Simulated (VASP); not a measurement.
# Mg3CdS4 (P1) in VASP: relaxation of cell and atoms with PBE

Aim: the relaxation of cell and atoms of Mg3CdS4 with PBE.

Everything below comes from runs of VASP 6.6.1. Logs are shortened: lines on timing, memory, paths and dates and some standing lists are left out, and cuts for length are marked.

**1. The cell of the first run**

The typed cell holds 8 atoms: a = 4.044 Å, b = 4.013 Å, c = 11.630 Å, α = 89.68°, β = 92.05°, γ = 89.94°.

**2. Relaxation of cell and atoms, PBE**

Contents of INCAR:

```
SYSTEM = Mg3CdS4
PREC = Accurate
ENCUT = 600
EDIFF = 1E-7
ISMEAR = 0
SIGMA = 0.1
LREAL = .FALSE.
LASPH = .TRUE.
NELM = 120
ALGO = Normal
ISIF = 3
LWAVE = .FALSE.
LCHARG = .FALSE.
GGA = PE
IBRION = 2
NSW = 80
EDIFFG = -0.025
GGA_COMPAT = .FALSE.
NELMIN = 4
```

Contents of KPOINTS:

```
regular mesh
0
G
  4 4 1
  0 0 0
```

Contents of POSCAR:

```
Mg3CdS4
1.0
    4.0436787384      0.0020513508     -0.0731088206
    0.0020513508      4.0132173435      0.0112754139
   -0.2055033467      0.0316943328     11.6286035320
Mg Cd S
3 1 4
Direct
    0.0065989129     -0.0022156433      0.7444145246
    0.0031821951     -0.0059007655      0.2499178054
    0.4938101457      0.5063745560      0.5065770507
    0.4797372905      0.5039310504     -0.0051383119
    0.5205855208     -0.0025991249      0.1349385683
    0.0038637338      0.4951077823      0.3923521637
    0.4856109627      0.0088944950      0.6203502913
    1.0066112384      0.4964076500      0.8565879078
```

Potentials or basis: VASP PAW PBE potentials, release 64 (Mg, Cd, S).

Run with:

```console
cat potpaw_PBE.64/Mg/POTCAR potpaw_PBE.64/Cd/POTCAR potpaw_PBE.64/S/POTCAR > POTCAR
mpirun -np 1 vasp_std > vasp.out
```

OUTCAR:

```text
SYSTEM = Mg3CdS4
   PREC = Accurate
   ENCUT = 600
   EDIFF = 1E-7
   ISMEAR = 0
   LREAL = .FALSE.
   LASPH = .TRUE.
   NELM = 120
   ISIF = 3
   GGA = PE
   IBRION = 2
   NSW = 80
   EDIFFG = -0.025
   NELMIN = 4

 ion  position               nearest neighbor table
   1  0.007  0.998  0.744-   8 2.39   8 2.39   7 2.46   7 2.51
   2  0.003  0.994  0.250-   5 2.33   5 2.52   6 2.59   6 2.61
   3  0.494  0.506  0.507-   6 2.35   7 2.39   7 2.42   6 2.49
   4  0.480  0.504  0.995-   8 2.46   5 2.57   5 2.60   8 2.72
   5  0.521  0.997  0.135-   2 2.33   2 2.52   4 2.57   4 2.60
   6  0.004  0.495  0.392-   3 2.35   3 2.49   2 2.59   2 2.61
   7  0.486  0.009  0.620-   3 2.39   3 2.42   1 2.46   1 2.51
   8  0.007  0.496  0.857-   1 2.39   1 2.39   4 2.46   4 2.72

  LATTYP: Found a triclinic cell.
 ALAT       =    12.1762961172
 B/A-ratio  =     0.3321486322
 C/A-ratio  =     0.3295939643
 COS(alpha) =     0.0009674883
 COS(beta)  =     0.0055988497
 COS(gamma) =     0.2980116606

  Lattice vectors:

 A1 = (   3.8381753917,   0.0337456836,  11.5554947114)
 A2 = (   4.0436787384,   0.0020513508,  -0.0731088206)
 A3 = (   0.0020513508,   4.0132173435,   0.0112754139)

Analysis of symmetry for initial positions (statically):
=====================================================================
 Subroutine PRICEL returns:
 Original cell was already a primitive cell.

 Routine SETGRP: Setting up the symmetry group for a
 triclinic supercell.

 Subroutine GETGRP returns: Found  1 space group operations
 (whereof  1 operations were pure point group operations)
 out of a pool of  2 trial point group operations.

The static configuration has the point symmetry C_1 .

Analysis of symmetry for dynamics (positions and initial velocities):
=====================================================================
 Subroutine PRICEL returns:
 Original cell was already a primitive cell.

 Routine SETGRP: Setting up the symmetry group for a
 triclinic supercell.

 Subroutine GETGRP returns: Found  1 space group operations
 (whereof  1 operations were pure point group operations)
 out of a pool of  2 trial point group operations.

The dynamic configuration has the point symmetry C_1 .

 Subroutine INISYM returns: Found  1 space group operations
 (whereof  1 operations are pure point group operations),
 and found     1 'primitive' translations

----------------------------------------------------------------------------------------

                                     Primitive cell

  volume of cell :     188.6491

  direct lattice vectors                    reciprocal lattice vectors
     4.043678738  0.002051351 -0.073108821     0.247378684 -0.000138731  0.004372111
     0.002051351  4.013217344  0.011275414    -0.000138731  0.249178623 -0.000681600
    -0.205503347  0.031694333 11.628603532     0.001555400 -0.000242483  0.086022997

  length of vectors
     4.044340100  4.013233707 11.630462427     0.247417356  0.249179593  0.086037399

  position of ions in fractional coordinates (direct lattice)
     0.006598913  0.997784357  0.744414525
     0.003182195  0.994099234  0.249917805
     0.493810146  0.506374556  0.506577051
     0.479737290  0.503931050  0.994861688
     0.520585521  0.997400875  0.134938568
     0.003863734  0.495107782  0.392352164
     0.485610963  0.008894495  0.620350291
     0.006611238  0.496407650  0.856587908

  ion indices of the primitive-cell ions
   primitive index   ion index
                 1           1
                 2           2
                 3           3
                 4           4
                 5           5
                 6           6
                 7           7
                 8           8

----------------------------------------------------------------------------------------

 KPOINTS: regular mesh

Automatic generation of k-mesh.
 Grid dimensions read from file:
 generate k-points for:    4    4    1

 Generating k-lattice:

  Cartesian coordinates                     Fractional coordinates (reciprocal lattice)
     0.061844671 -0.000034683  0.001093028     0.250000000 -0.000000000  0.000000000
    -0.000034683  0.062294656 -0.000170400     0.000000000  0.250000000  0.000000000
     0.001555400 -0.000242483  0.086022997     0.000000000  0.000000000  1.000000000

  Length of vectors
     0.061854339  0.062294898  0.086037399

  Shift w.r.t. Gamma in fractional coordinates (k-lattice)
     0.000000000  0.000000000  0.000000000

 Subroutine IBZKPT returns following result:
 ===========================================

 Found     10 irreducible k-points:

 Following reciprocal coordinates:
            Coordinates               Weight
  0.000000  0.000000  0.000000      1.000000
  0.250000 -0.000000  0.000000      2.000000
  0.500000 -0.000000  0.000000      1.000000
  0.000000  0.250000  0.000000      2.000000
  0.250000  0.250000  0.000000      2.000000
  0.500000  0.250000  0.000000      2.000000
 -0.250000  0.250000 -0.000000      2.000000
  0.000000  0.500000  0.000000      1.000000
  0.250000  0.500000  0.000000      2.000000
  0.500000  0.500000  0.000000      1.000000
   k-points           NKPTS =     10   k-points in BZ     NKDIM =     10   number of bands    NBANDS=     26
   number of dos      NEDOS =    301   number of ions     NIONS =      8
   total plane-waves  NPLWV =  98304
   dimension x,y,z NGX =    32 NGY =   32 NGZ =   96
   dimension x,y,z NGXF=    64 NGYF=   64 NGZF=  192
   ions per type =               3   1   4
   NGX,Y,Z   is equivalent  to a cutoff of  13.15, 13.26, 13.72 a.u.
   NGXF,Y,Z  is equivalent  to a cutoff of  26.31, 26.51, 27.44 a.u.
 SYSTEM =  Mg3CdS4
   PREC   = accura    normal or accurate (medium, high low for compatibility)
   ISTART =      0    job   : 0-new  1-cont  2-samecut
   ICHARG =      2    charge: 1-file 2-atom 10-const
   ISPIN  =      1    spin polarized calculation?
   LNONCOLLINEAR =      F non collinear calculations
   LSORBIT =      F    spin-orbit coupling
   LASPH  =      T    aspherical Exc in radial PAW
   ENCUT  =  600.0 eV  44.10 Ry    6.64 a.u.   8.08  8.02 23.23*2*pi/ulx,y,z
   NELM   =    120;   NELMIN=  4; NELMDL= -5     # of ELM steps
   EDIFF  = 0.1E-06   stopping-criterion for ELM
   LREAL  =      F    real-space projection
   EDIFFG = -.3E-01   stopping-criterion for IOM
   NSW    =     80    number of steps for IOM
   IBRION =      2    ionic relax: 0-MD 1-quasi-New 2-CG
   NFREE  =      1    steps in history (QN), initial steepest desc. (CG)
   ISIF   =      3    stress and relaxation
   ISYM   =      2    0-nonsym 1-usesym 2-fastsym
   POTIM  = 0.5000    time-step for ionic-motion
   TEBEG  =    0.0;   TEEND  =   0.0 temperature during run
   PSTRESS=    0.0 pullay stress
   NELECT =      42.0000    total number of electrons
   NUPDOWN=      -1.0000    fix difference up-down
   EMIN   =  10.00;   EMAX   =-10.00  energy-range for DOS
   EFERMI =   0.00;   METHOD = LEGACY
   ISMEAR =     0;   SIGMA  =   0.10  broadening in eV -4-tet -1-fermi 0-gaus
   EFERMI_NEDOS =   21; number of points for ismear=-14 and -15
   IALGO  =     38    algorithm
   IMIX   =      4    mixing-type and parameters
     AMIX     =   0.40;   BMIX     =  1.00
     AMIX_MAG =   1.60;   BMIX_MAG =  1.00
  volume/ion in A,a.u.               =      23.58       159.13
  Fermi-wavevector in a.u.,A,eV,Ry     =   0.992216  1.875017 13.394844  0.984493
  Thomas-Fermi vector in A             =   2.124013
   LORBIT       =      0    0 simple, 1 ext, 2 COOP (PROOUT), +10 PAW based schemes
   GGA     = PE    functional components
   LHFCALC =     F    Hartree Fock is set to
   AEXX    =    0.0000 exact exchange contribution
   IVDW    =     0    specifies the selected vdW correction
   LEPSILON=     F    determine dielectric tensor
   LRPA    =     F    only Hartree local field effects (RPA)
 conjugate gradient relaxation of ions
 non-spin polarized calculation
 Gauss-broadening in eV      SIGMA  =   0.10
  energy-cutoff  :      600.00
  volume of cell :      188.65
 maximum number of plane-waves:      6340
   NGX = 17   NGY = 17   NGZ = 47

--------------------------------------- Ionic step        1  -------------------------------------------

 number of electron      41.9999998 magnetization

 Free energy of the ion-electron system (eV)
  ---------------------------------------------------
  ext. energy  EPLUGINS =         0.00000000
  ---------------------------------------------------
  free energy    TOTEN  =       -31.17583143 eV

  energy without entropy =      -31.17583143  energy(sigma->0) =      -31.17583143

------------------------ aborting loop because EDIFF is reached ----------------------------------------

  FORCE on cell =-STRESS in cart. coord.  units (eV):
  Direction    XX          YY          ZZ          XY          YZ          ZX
  --------------------------------------------------------------------------------------
  -------------------------------------------------------------------------------------
  Total        1.9154029      1.6121812      0.3547812      0.0317498     -0.2210632      3.0031769
  in kB       16.2673229     13.6920918      3.0131210      0.2696481     -1.8774676     25.5056769
  external PRESSURE =      10.9908452 kB  Pullay stress =       0.0000000 kB
[... 107 lines left out ...]
  FREE ENERGIE OF THE ION-ELECTRON SYSTEM (eV)
  ---------------------------------------------------
  free  energy   TOTEN  =       -31.4523869548 eV

  energy  without entropy=      -31.4523869548  energy(sigma->0) =      -31.45238695

[... ionic steps 4 to 9 ...]

--------------------------------------- Ionic step       10  -------------------------------------------

 number of electron      41.9999995 magnetization

------------------------ aborting loop because EDIFF is reached ----------------------------------------

  FORCE on cell =-STRESS in cart. coord.  units (eV):
  Direction    XX          YY          ZZ          XY          YZ          ZX
  --------------------------------------------------------------------------------------
  -------------------------------------------------------------------------------------
  Total        0.0256247     -0.0108442      0.0736538     -0.0002622      0.0073329     -0.0541340
  in kB        0.2157830     -0.0913179      0.6202312     -0.0022081      0.0617495     -0.4558570
  external PRESSURE =       0.2482321 kB  Pullay stress =       0.0000000 kB
[... 69 lines left out ...]
  energy  without entropy=      -31.5270408232  energy(sigma->0) =      -31.52704082

--------------------------------------- Ionic step       12  -------------------------------------------

 number of electron      41.9999994 magnetization

 Free energy of the ion-electron system (eV)
  ---------------------------------------------------
  ext. energy  EPLUGINS =         0.00000000
  ---------------------------------------------------
  free energy    TOTEN  =       -31.52739513 eV

  energy without entropy =      -31.52739513  energy(sigma->0) =      -31.52739513

 E-fermi :   1.5269     XC(G=0):  -8.4928

 val. band max:        1.0536534499   @ k =   0.0000   0.0000   0.0000
 cond. band min:       3.5859344759   @ k =   0.0000   0.0000   0.0000
 fundamental gap:      2.5322810260
 Fermi energy:         1.5268783671

 k-point     1 :       0.0000    0.0000    0.0000
  band No.  band energies     occupation
      1     -10.4967      2.00000
      2     -10.1942      2.00000
      3     -10.0646      2.00000
      4      -9.6517      2.00000
      5      -5.9628      2.00000
      6      -5.9613      2.00000
[... 314 lines left out ...]
  FREE ENERGIE OF THE ION-ELECTRON SYSTEM (eV)
  ---------------------------------------------------
  free  energy   TOTEN  =       -31.5273951340 eV

  energy  without entropy=      -31.5273951340  energy(sigma->0) =      -31.52739513

 reached required accuracy - stopping structural energy minimisation
```

Run time: 13 min. Hardware: 1 thread of Intel Xeon 8259CL, shared host; peak memory 0.35 GiB.

Results:

```
Free energy                           : -31.5274 eV
Relaxed volume                        : 23.80 Å³/atom
Relaxed cell                          : a = 4.088 Å, b = 4.089 Å, c = 11.390 Å, α = 90.02°, β = 89.97°, γ = 90.00°
Space group after relaxing (to 0.1 Å) : P-4m2 (No. 115)
Energy gained by relaxing             : 43.9 meV/atom
Ionic steps                           : 12
Pressure after relaxing               : 0.0 GPa
Largest force after relaxing          : 0.024 eV/Å
Band gap on the k mesh                : 2.53 eV
```

Forces in eV/Å, atoms in the order of the input:
```
Mg   0.001  0.006  0.001
Mg  -0.018  0.013  0.000
Mg   0.004 -0.013 -0.007
Cd   0.022 -0.002 -0.006
S   -0.022 -0.002  0.010
S    0.000  0.007  0.010
S    0.010 -0.013 -0.004
S    0.002  0.004 -0.003
```

Step by step:
| step | energy change (eV) | largest force (eV/Å) | pressure (GPa) | volume (Å³) |
| --- | --- | --- | --- | --- |
| 1 | 0.0000 | 1.4638 | 1.10 | 188.65 |
| 2 | -0.2721 | 0.5371 | -0.67 | 193.03 |
| 3 | -0.2766 | 0.4585 | -0.85 | 193.70 |
| 4 | -0.3198 | 0.2221 | -0.03 | 190.58 |
| 5 | -0.3243 | 0.2309 | 0.36 | 189.21 |
| 6 | -0.3362 | 0.1493 | 0.07 | 190.18 |
| 7 | -0.3401 | 0.1514 | -0.23 | 191.19 |
| 8 | -0.3470 | 0.1238 | -0.05 | 190.54 |
| 9 | -0.3482 | 0.1468 | 0.06 | 190.13 |
| 10 | -0.3509 | 0.0498 | 0.02 | 190.26 |
| 11 | -0.3512 | 0.0393 | 0.01 | 190.32 |
| 12 | -0.3516 | 0.0240 | -0.01 | 190.40 |

Final structure:
```
Mg Cd S
1.0
     4.08770   -0.00022    0.00057
    -0.00013    4.08936   -0.00070
     0.00450   -0.00212   11.39050
Mg Cd S
3 1 4
Direct
  0.99790 0.99939 0.74397
  0.00548 0.99797 0.25606
  0.50015 0.50256 0.50009
  0.49553 0.49982 0.00009
  0.50504 0.99975 0.13523
  0.00084 0.49864 0.37790
  0.49811 0.00239 0.62201
  0.99695 0.49948 0.86465
```

Caveat: the k points lie up to 0.55 Å⁻¹ apart in the final cell.
